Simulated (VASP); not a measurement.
# InAs (F-43m) in VASP: elastic constants with LDA

Aim: the elastic constants of InAs with LDA.

All numbers are computed with VASP 6.6.1; they aren't measurements. Logs are shortened: lines on timing, memory, paths and dates and some standing lists are left out, and cuts for length are marked.

## (1) The cell of the first run

It takes space group F-43m (No. 216, cubic). Conventional cell: a = 5.654 Å, b = 5.654 Å, c = 5.654 Å, α = 90.00°, β = 90.00°, γ = 90.00°. Within 3.2 Å of In (site symmetry -43m) lie 4 As at 2.45 Å. As (site symmetry -43m) has 4 In at 2.45 Å within 3.2 Å.

## (2) Elastic constants, LDA

The input, INCAR:

```
SYSTEM = InAs
ALGO = Normal
EDIFF = 1E-8
ENCUT = 600
GGA = CA
IBRION = 6
ISIF = 3
ISMEAR = 0
LASPH = .TRUE.
LCHARG = .FALSE.
LREAL = .FALSE.
LWAVE = .FALSE.
NBANDS = 16
NELM = 80
NFREE = 2
NSW = 1
POTIM = 0.015
PREC = Accurate
SIGMA = 0.01
```

The input, KPOINTS:

```
k-points
0
G
  12 12 12
  0 0 0
```

The input, POSCAR:

```
InAs
1.0
    0.0000000000      2.8269969843      2.8269969843
    2.8269969843      0.0000000000      2.8269969843
    2.8269969843      2.8269969843      0.0000000000
In As
1 1
Direct
    0.0000000000      0.0000000000      0.0000000000
    0.7500000000      0.7500000000      0.7500000000
```

Potentials or basis: VASP PAW LDA potentials, release 64 (In_d, As).

On the command line:

```console
> cat potpaw_LDA.64/In_d/POTCAR potpaw_LDA.64/As/POTCAR > POTCAR
> mpirun -np 1 vasp_std > vasp.out
```

OUTCAR:

```text
SYSTEM = InAs
   EDIFF = 1E-8
   ENCUT = 600
   GGA = CA
   IBRION = 6
   ISIF = 3
   ISMEAR = 0
   LASPH = .TRUE.
   LREAL = .FALSE.
   NELM = 80
   NFREE = 2
   NSW = 1
   POTIM = 0.015
   PREC = Accurate

 ion  position               nearest neighbor table
   1  0.000  0.000  0.000-   2 2.45   2 2.45   2 2.45   2 2.45
   2  0.750  0.750  0.750-   1 2.45   1 2.45   1 2.45   1 2.45

  LATTYP: Found a face centered cubic cell.
 ALAT       =     5.6539939686

  Lattice vectors:

 A1 = (   0.0000000000,   2.8269969843,   2.8269969843)
 A2 = (   2.8269969843,   0.0000000000,   2.8269969843)
 A3 = (   2.8269969843,   2.8269969843,   0.0000000000)

Analysis of symmetry for initial positions (statically):
=====================================================================
 Subroutine PRICEL returns:
 Original cell was already a primitive cell.

 Routine SETGRP: Setting up the symmetry group for a
 face centered cubic supercell.

 Subroutine GETGRP returns: Found 24 space group operations
 (whereof 24 operations were pure point group operations)
 out of a pool of 48 trial point group operations.

The static configuration has the point symmetry T_d .

Analysis of symmetry for dynamics (positions and initial velocities):
=====================================================================
 Subroutine PRICEL returns:
 Original cell was already a primitive cell.

 Routine SETGRP: Setting up the symmetry group for a
 face centered cubic supercell.

 Subroutine GETGRP returns: Found 24 space group operations
 (whereof 24 operations were pure point group operations)
 out of a pool of 48 trial point group operations.

The dynamic configuration has the point symmetry T_d .

 Subroutine INISYM returns: Found 24 space group operations
 (whereof 24 operations are pure point group operations),
 and found     1 'primitive' translations

----------------------------------------------------------------------------------------

                                     Primitive cell

  volume of cell :      45.1862

  direct lattice vectors                    reciprocal lattice vectors
     0.000000000  2.826996984  2.826996984    -0.176866124  0.176866124  0.176866124
     2.826996984  0.000000000  2.826996984     0.176866124 -0.176866124  0.176866124
     2.826996984  2.826996984  0.000000000     0.176866124  0.176866124 -0.176866124

  length of vectors
     3.997977476  3.997977476  3.997977476     0.306341113  0.306341113  0.306341113

  position of ions in fractional coordinates (direct lattice)
     0.000000000  0.000000000  0.000000000
     0.750000000  0.750000000  0.750000000

  ion indices of the primitive-cell ions
   primitive index   ion index
                 1           1
                 2           2

----------------------------------------------------------------------------------------

 KPOINTS: k-points

Automatic generation of k-mesh.
 Grid dimensions read from file:
 generate k-points for:   12   12   12

 Generating k-lattice:

[... 93 lines left out ...]
 non-spin polarized calculation
 Gauss-broadening in eV      SIGMA  =   0.01
  energy-cutoff  :      600.00
  volume of cell :       45.19
 maximum number of plane-waves:      1540
   NGX = 15   NGY = 15   NGZ = 15

--------------------------------------- Ionic step        1  -------------------------------------------

 number of electron      18.0000006 magnetization

 Free energy of the ion-electron system (eV)
  ---------------------------------------------------
  ext. energy  EPLUGINS =         0.00000000
  ---------------------------------------------------
  free energy    TOTEN  =        -8.56606319 eV

  energy without entropy =       -8.56606319  energy(sigma->0) =       -8.56606319

------------------------ aborting loop because EDIFF is reached ----------------------------------------

  FORCE on cell =-STRESS in cart. coord.  units (eV):
  Direction    XX          YY          ZZ          XY          YZ          ZX
  --------------------------------------------------------------------------------------
  -------------------------------------------------------------------------------------
  Total        5.1917396      5.1917396      5.1917396      0.0000000      0.0000000     -0.0000000
  in kB      184.0845981    184.0845981    184.0845981      0.0000000      0.0000000     -0.0000000
  external PRESSURE =     184.0845981 kB  Pullay stress =       0.0000000 kB
[... 89 lines left out ...]
  FREE ENERGIE OF THE ION-ELECTRON SYSTEM (eV)
  ---------------------------------------------------
  free  energy   TOTEN  =        -8.4832819564 eV

  energy  without entropy=       -8.4832819564  energy(sigma->0) =       -8.48328196

[... ionic steps 4 to 14 ...]

--------------------------------------- Ionic step       15  -------------------------------------------

 number of electron      18.0000003 magnetization

------------------------ aborting loop because EDIFF is reached ----------------------------------------
[... 67 lines left out ...]
--------------------------------------- Ionic step       17  -------------------------------------------

 number of electron      18.0000006 magnetization

 Free energy of the ion-electron system (eV)
  ---------------------------------------------------
  ext. energy  EPLUGINS =         0.00000000
  ---------------------------------------------------
  free energy    TOTEN  =        -8.56463472 eV

  energy without entropy =       -8.56463472  energy(sigma->0) =       -8.56463472

 E-fermi :   6.8143     XC(G=0): -10.3039

 val. band max:        6.7127672975   @ k =   0.0000   0.0000   0.0000
 cond. band min:       7.3135224018   @ k =   0.0000   0.0000   0.0000
 fundamental gap:      0.6007551042
 Fermi energy:         6.8142595954

 k-point     1 :       0.0000    0.0000    0.0000
  band No.  band energies     occupation
      1      -8.2949      2.00000
      2      -8.2889      2.00000
      3      -8.2811      2.00000
      4      -8.0484      2.00000
      5      -8.0483      2.00000
      6      -6.7587      2.00000
[... 433 lines left out ...]
      3      -8.2033      2.00000
      4      -8.0497      2.00000
      5      -8.0359      2.00000
      6      -4.3255      2.00000
[... 8 lines left out ...]
     15      16.9162      0.00000
     16      17.3802      0.00000

 [... further k-points ...]
[... 5 lines left out ...]
  --------------------------------------------------------------------------------------
  -------------------------------------------------------------------------------------
  Total        5.1905862      5.1958417      5.1958417      0.0000000     -0.2647877      0.0000000
  in kB      184.0437031    184.2300483    184.2300483      0.0000000     -9.3886317      0.0000000
  external PRESSURE =     184.1679332 kB  Pullay stress =       0.0000000 kB
[... 17 lines left out ...]
  FREE ENERGIE OF THE ION-ELECTRON SYSTEM (eV)
  ---------------------------------------------------
  free  energy   TOTEN  =        -8.5646347159 eV

  energy  without entropy=       -8.5646347159  energy(sigma->0) =       -8.56463472

 INTERNAL STRAIN TENSORS FROM STRAINED CELLS
 ============================================

 INTERNAL STRAIN TENSOR FOR ION    1 for displacements in x,y,z  (eV/Angst):
          X           Y           Z          XY          YZ          ZX
  --------------------------------------------------------------------------------
  x     0.00000    -0.00000     0.00000    -0.00000   -17.65446    -0.00000
  y    -0.00000    -0.00000     0.00000    -0.00000    -0.00000   -17.65456
  z    -0.00000    -0.00000     0.00000   -17.65467    -0.00000    -0.00000

 INTERNAL STRAIN TENSORS FROM DISPLACED ATOMS
 ============================================

 INTERNAL STRAIN TENSOR FOR ION    1 for displacements in x,y,z  (eV/Angst):
          X           Y           Z          XY          YZ          ZX
  --------------------------------------------------------------------------------
  x     0.00000     0.00000     0.00000     0.00000   -17.64974     0.00000
  y     0.00000     0.00000     0.00000     0.00000     0.00000   -17.64974
  z     0.00000     0.00000     0.00000   -17.64974     0.00000     0.00000

 INTERNAL STRAIN TENSOR FOR ION    2 for displacements in x,y,z  (eV/Angst):
          X           Y           Z          XY          YZ          ZX
  --------------------------------------------------------------------------------
  x     0.00000     0.00000     0.00000     0.00000    17.64646     0.00000
  y     0.00000     0.00000     0.00000     0.00000     0.00000    17.64646
  z     0.00000     0.00000     0.00000    17.64646     0.00000     0.00000

 Eigenvectors and eigenvalues of the dynamical matrix
 ----------------------------------------------------

   1 f  =    8.273365 THz    51.983083 2PiTHz  275.969739 cm-1    34.215872 meV
             X         Y         Z           dx          dy          dz
      0.000000  0.000000  0.000000     0.000000    0.628581    0.000000
      4.240495  4.240495  4.240495     0.000000   -0.777745    0.000000
[... 21 lines left out ...]
   6 f/i=    0.002124 THz     0.013344 2PiTHz    0.070842 cm-1     0.008783 meV
             X         Y         Z           dx          dy          dz
      0.000000  0.000000  0.000000     0.000000    0.000000    0.777745
      4.240495  4.240495  4.240495     0.000000    0.000000    0.628581

--------------------------------------------------------------------------------------------------------

 ELASTIC MODULI CONTR FROM IONIC RELAXATION (kBar)
 Direction    XX          YY          ZZ          XY          YZ          ZX
 --------------------------------------------------------------------------------
 XX          -0.0000      0.0000      0.0000      0.0000     -0.0000      0.0000
 YY           0.0000     -0.0000      0.0000      0.0000      0.0000     -0.0000
 ZZ           0.0000      0.0000     -0.0000     -0.0000      0.0000      0.0000
 XY           0.0000      0.0000     -0.0000   -869.6132      0.0000      0.0000
 YZ          -0.0000      0.0000      0.0000      0.0000   -869.6132      0.0000
 ZX           0.0000     -0.0000      0.0000      0.0000      0.0000   -869.6132
 --------------------------------------------------------------------------------

 TOTAL ELASTIC MODULI (kBar)
 Direction    XX          YY          ZZ          XY          YZ          ZX
 --------------------------------------------------------------------------------
 XX        1349.5995   1116.9534   1116.9534     -0.0000     -0.0000     -0.0000
 YY        1116.9534   1349.5995   1116.9534      0.0000     -0.0000      0.0000
 ZZ        1116.9534   1116.9534   1349.5995      0.0000      0.0000      0.0000
 XY          -0.0000      0.0000      0.0000    316.4298     -0.0000      0.0000
 YZ          -0.0000     -0.0000      0.0000     -0.0000    316.4298      0.0000
 ZX          -0.0000      0.0000      0.0000      0.0000      0.0000    316.4298
 --------------------------------------------------------------------------------
```

Run time: 15 min. Hardware: 1 thread of Intel Xeon 6975P-C (Granite Rapids), shared host; peak memory 0.74 GiB.

What came out:

```
Elastic constants C11, C12, C44                         : 153, 130, 32 GPa
Voigt bulk modulus                                      : 138 GPa
Highest phonon frequency at Γ, LO-TO splitting left out : 276 cm⁻¹
```

Phonon frequencies in cm⁻¹ (negative: imaginary):
| q point | frequencies |
| --- | --- |
| (0.000, 0.000, 0.000) | 0 0 0 276 276 276 |

Elastic tensor in Voigt notation (GPa, in the Cartesian axes of the cell as first typed):
```
153 130 130   0   0   0
130 153 130   0   0   0
130 130 153   0   0   0
  0   0   0  32   0   0
  0   0   0   0  32   0
  0   0   0   0   0  32
```

Clamped-ion elastic tensor (GPa):
```
153 130 130   0   0   0
130 153 130   0   0   0
130 130 153   0   0   0
  0   0   0 119   0   0
  0   0   0   0 119   0
  0   0   0   0   0 119
```

On the elastic constants: the cell is under a pressure of 18.4 GPa, the mean of the first three numbers on OUTCAR's first "in kB" line. By convention, VASP's IBRION = 6 tables give the curvature of the energy in logarithmic strain, while the moduli and stability follow from the slopes of stress against strain. In a stressed cell the two differ by the pressure in the nine constants of the upper-left block (C11, C12, …, C33). So 18.4 GPa was added to those nine, and the others, such as C44, are unchanged. That makes C11 153 GPa in place of 135, and the Voigt bulk modulus 138 GPa in place of 119. The table in the OUTCAR excerpt is as VASP printed it.

Caveat: the cell is under stress, which shifts elastic constants; spin-orbit coupling is left out, which moves the levels of the heavy elements.
